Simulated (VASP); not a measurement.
Input of a VASP 6.6.1 run:

File INCAR:

```
SYSTEM = BaO
PREC = Accurate
ENCUT = 600
EDIFF = 1E-6
ISMEAR = -1
SIGMA = 0.02
LREAL = .FALSE.
LASPH = .TRUE.
NELM = 120
ALGO = Normal
ISIF = 2
LWAVE = .FALSE.
LCHARG = .FALSE.
NBANDS = 15
GGA_COMPAT = .FALSE.
```

File KPOINTS:

```
Automatic mesh
0
G
  8 8 8
  0 0 0
```

The input POSCAR:

```
BaO
1.0
    0.0000000000      2.8050000000      2.7500000000
    2.8050000000      0.0000000000      2.7500000000
    2.8050000000      2.8050000000      0.0000000000
Ba O
1 1
Direct
    0.0000000000      0.0000000000      0.0000000000
    0.5000000000      0.5000000000      0.5000000000
```

Potentials or basis: VASP PAW LDA potentials, release 64 (Ba_sv, O).

Command:

```console
$ cat potpaw_LDA.64/Ba_sv/POTCAR potpaw_LDA.64/O/POTCAR > POTCAR
$ mpirun -np 1 vasp_std > vasp.out
```

Question: Estimate the pressure.

Answer: -3.8 GPa.

Question: What does it give for the band gap on the k mesh?

Answer: 1.76 eV, direct.

Stress tensor (GPa, compression positive):
```
-4.37  0.00  0.00
 0.00 -4.37  0.00
 0.00  0.00 -2.71
```

Caveat: the cell differs from its parent crystal (equal xx and yy strain of +2 %); spin-orbit coupling is left out, which moves the levels of the heavy elements. A k mesh can miss the band edges.

The LDA single point behind this (2 atoms in its input) took 18 s of wall time on one MPI rank of Intel Xeon Platinum 8559C (Emerald Rapids). The host was shared with other jobs.
